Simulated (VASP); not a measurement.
# Zr2O3 (Pn-3m) in VASP: a series of runs, part 2 of 2

VASP 6.6.1. The steps go on from the part before.

## (3) Single point, PBE

INCAR reads:

```
PREC = Accurate ; ENCUT = 520
EDIFF = 1E-6 ; ISMEAR = -1
SIGMA = 0.06122561905347299 ; LREAL = F
LASPH = T ; NELM = 80
ALGO = Normal ; ISIF = 2
LWAVE = F ; LCHARG = T
GGA = PE ; LELF = T
LVHAR = T ; NBANDS = 53
```

KPOINTS reads:

```
Automatic mesh
0
Gamma
  11 11 11
```

POSCAR reads:

```
Zr2O3
1.0
    5.0354040727      0.0000000000      0.0000000000
    0.0000000000      5.0354040727      0.0000000000
    0.0000000000      0.0000000000      5.0354040727
Zr O
4 6
Direct
    0.2500000000      0.2500000000      0.2500000000
    0.7500000000      0.7500000000      0.2500000000
    0.7500000000      0.2500000000      0.7500000000
    0.2500000000      0.7500000000      0.7500000000
    0.5000000000      0.0000000000      0.0000000000
    0.0000000000      0.5000000000      0.0000000000
    0.0000000000      0.0000000000      0.5000000000
    0.5000000000      0.5000000000      0.0000000000
    0.5000000000      0.0000000000      0.5000000000
    0.0000000000      0.5000000000      0.5000000000
```

Potentials or basis: VASP PAW PBE potentials, release 64 (Zr_sv, O).

Command:

```
> cat potpaw_PBE.64/Zr_sv/POTCAR potpaw_PBE.64/O/POTCAR > POTCAR
> mpirun -np 1 vasp_std > vasp.out
```

OUTCAR:

```text
PREC = Accurate
   ENCUT = 520
   EDIFF = 1E-6
   ISMEAR = -1
   LREAL = F
   LASPH = T
   NELM = 80
   ISIF = 2
   GGA = PE

 ion  position               nearest neighbor table
   1  0.250  0.250  0.250-   5 2.18   6 2.18   7 2.18   8 2.18   9 2.18  10 2.18   2 3.56   3 3.56
                             4 3.56   3 3.56   4 3.56   2 3.56   4 3.56   4 3.56   2 3.56   3 3.56
   2  0.750  0.750  0.250-   5 2.18   6 2.18   7 2.18   8 2.18   9 2.18  10 2.18   1 3.56   3 3.56
                             4 3.56   3 3.56   4 3.56   1 3.56   3 3.56   3 3.56   1 3.56   4 3.56
   3  0.750  0.250  0.750-   5 2.18   6 2.18   7 2.18   8 2.18   9 2.18  10 2.18   1 3.56   2 3.56
                             4 3.56   1 3.56   2 3.56   2 3.56   4 3.56   2 3.56   1 3.56   4 3.56
   4  0.250  0.750  0.750-   5 2.18   6 2.18   7 2.18   8 2.18   9 2.18  10 2.18   1 3.56   2 3.56
                             3 3.56   1 3.56   2 3.56   1 3.56   3 3.56   1 3.56   2 3.56   3 3.56
   5  0.500  0.000  0.000-   1 2.18   2 2.18   3 2.18   4 2.18
   6  0.000  0.500  0.000-   1 2.18   2 2.18   3 2.18   4 2.18
   7  0.000  0.000  0.500-   1 2.18   2 2.18   3 2.18   4 2.18
   8  0.500  0.500  0.000-   1 2.18   2 2.18   3 2.18   4 2.18
   9  0.500  0.000  0.500-   1 2.18   2 2.18   3 2.18   4 2.18
  10  0.000  0.500  0.500-   1 2.18   2 2.18   3 2.18   4 2.18

  LATTYP: Found a simple cubic cell.
 ALAT       =     5.0354040727

  Lattice vectors:

 A1 = (   5.0354040727,   0.0000000000,   0.0000000000)
 A2 = (   0.0000000000,   5.0354040727,   0.0000000000)
 A3 = (   0.0000000000,   0.0000000000,   5.0354040727)

Analysis of symmetry for initial positions (statically):
=====================================================================
 Subroutine PRICEL returns:
 Original cell was already a primitive cell.

 Routine SETGRP: Setting up the symmetry group for a
 simple cubic supercell.

 Subroutine GETGRP returns: Found 48 space group operations
 (whereof 24 operations were pure point group operations)
 out of a pool of 48 trial point group operations.

The static configuration has the point symmetry T_d .
[... 159 lines left out ...]
   IVDW    =     0    specifies the selected vdW correction
   LEPSILON=     F    determine dielectric tensor
   LRPA    =     F    only Hartree local field effects (RPA)
 non-spin polarized calculation
  energy-cutoff  :      520.00
  volume of cell :      127.67
 maximum number of plane-waves:      3462
 NGX is ok and might be reduce to    40
   NGX = 19   NGY = 19   NGZ = 19

 number of electron      84.0000023 magnetization

 Free energy of the ion-electron system (eV)
  ---------------------------------------------------
  ext. energy  EPLUGINS =         0.00000000
  ---------------------------------------------------
  free energy    TOTEN  =       -93.53832863 eV

  energy without entropy =      -93.52357351  energy(sigma->0) =      -93.53095107

 E-fermi :   9.8056     XC(G=0): -11.3982

 val. band max:        9.7959109945   @ k =   0.0909   0.0909   0.0909
 cond. band min:       9.8116954702   @ k =   0.4545   0.3636   0.3636
 fundamental gap:      0.0157844757
 Fermi energy:         9.8055973366

 k-point     1 :       0.0000    0.0000    0.0000
  band No.  band energies     occupation
      1     -40.9388      2.00000
      2     -40.8702      2.00000
      3     -40.8702      2.00000
      4     -40.8702      2.00000
      5     -19.7158      2.00000
      6     -19.7158      2.00000
[... 1333 lines left out ...]
     52      12.4638      0.00000
     53      13.3218      0.00000

 [... further k-points ...]

------------------------ aborting loop because EDIFF is reached ----------------------------------------

  FORCE on cell =-STRESS in cart. coord.  units (eV):
  Direction    XX          YY          ZZ          XY          YZ          ZX
  --------------------------------------------------------------------------------------
  -------------------------------------------------------------------------------------
  Total        3.5187075      3.5187075      3.5187075      0.0000000      0.0000000     -0.0000000
  in kB       44.1561058     44.1561058     44.1561058      0.0000000      0.0000000     -0.0000000
  external PRESSURE =      44.1561058 kB  Pullay stress =       0.0000000 kB

 VOLUME and BASIS-vectors are now :
 -----------------------------------------------------------------------------
  energy-cutoff  :      520.00
  volume of cell :      127.67
      direct lattice vectors                 reciprocal lattice vectors
     5.035404073  0.000000000  0.000000000     0.198593794  0.000000000  0.000000000
     0.000000000  5.035404073  0.000000000     0.000000000  0.198593794  0.000000000
     0.000000000  0.000000000  5.035404073     0.000000000  0.000000000  0.198593794

 POSITION                                       TOTAL-FORCE (eV/Angst)
 -----------------------------------------------------------------------------------
      1.25885      1.25885      1.25885         0.000000     -0.000000     -0.000000
      3.77655      3.77655      1.25885        -0.000000      0.000000      0.000000
      3.77655      1.25885      3.77655         0.000000      0.000000      0.000000
      1.25885      3.77655      3.77655        -0.000000     -0.000000     -0.000000
      2.51770      0.00000      0.00000        -0.000000      0.000000     -0.000000
      0.00000      2.51770      0.00000        -0.000000      0.000000     -0.000000
      0.00000      0.00000      2.51770        -0.000000     -0.000000     -0.000000
      2.51770      2.51770      0.00000         0.000000      0.000000     -0.000000
      2.51770      0.00000      2.51770        -0.000000      0.000000      0.000000
      0.00000      2.51770      2.51770        -0.000000      0.000000      0.000000
 -----------------------------------------------------------------------------------
    total drift:                               -0.000000      0.000000     -0.000000

  FREE ENERGIE OF THE ION-ELECTRON SYSTEM (eV)
  ---------------------------------------------------
  free  energy   TOTEN  =       -93.5383286267 eV

  energy  without entropy=      -93.5235735146  energy(sigma->0) =      -93.53095107
```

OSZICAR:

```text
N       E                     dE             d eps       ncg     rms          rms(c)
DAV:   1     0.845574572360E+03    0.84557E+03   -0.47131E+04  5952   0.162E+03
DAV:   2    -0.380995645425E+02   -0.88367E+03   -0.85912E+03  7136   0.461E+02
DAV:   3    -0.107400335517E+03   -0.69301E+02   -0.68732E+02  8213   0.120E+02
DAV:   4    -0.112148048470E+03   -0.47477E+01   -0.47392E+01  8944   0.254E+01
DAV:   5    -0.112370354951E+03   -0.22231E+00   -0.22227E+00  7747   0.423E+00    0.432E+01
DAV:   6    -0.934493688193E+02    0.18921E+02   -0.10410E+02  7354   0.464E+01    0.184E+01
DAV:   7    -0.935851282525E+02   -0.13576E+00   -0.75566E+00  8120   0.112E+01    0.104E+01
DAV:   8    -0.935490275777E+02    0.36101E-01   -0.74039E-01  6955   0.439E+00    0.130E+00
DAV:   9    -0.935383635724E+02    0.10664E-01   -0.21030E-01  7320   0.174E+00    0.667E-01
DAV:  10    -0.935384525245E+02   -0.88952E-04   -0.42461E-02  7019   0.109E+00    0.238E-01
DAV:  11    -0.935385296552E+02   -0.77131E-04   -0.68410E-03  7032   0.401E-01    0.184E-01
DAV:  12    -0.935383287415E+02    0.20091E-03   -0.15854E-03  6926   0.171E-01    0.419E-02
DAV:  13    -0.935383328443E+02   -0.41028E-05   -0.64964E-05  7488   0.396E-02    0.169E-02
DAV:  14    -0.935383286726E+02    0.41716E-05   -0.20457E-05  6907   0.193E-02    0.225E-03
DAV:  15    -0.935383286267E+02    0.45905E-07   -0.22105E-06  5000   0.553E-03
   1 F= -.93538329E+02 E0= -.93530951E+02  d E =-.147551E-01
```

Run time: 6.3 min. Hardware: 1 thread of Oxide Virtual Turin-like, shared host; peak memory 0.38 GiB.

What came out:

| Property | Result |
| --- | --- |
| Free energy | -93.5383 eV |
| Pressure | 4.4 GPa |
| Band gap on the k mesh | zero (bands 42 and 43 overlap by 0.42 eV) |

Levels at points of the mesh, in eV from the Fermi level:
| k point | band 40 | band 41 | band 42 | band 43 | band 44 | band 45 |
| --- | --- | --- | --- | --- | --- | --- |
| (0.00, 0.00, 0.00) | -3.52 | -3.52 | -0.16 | -0.16 | -0.16 | 0.63 |

Caveat: the cell stands under pressure.
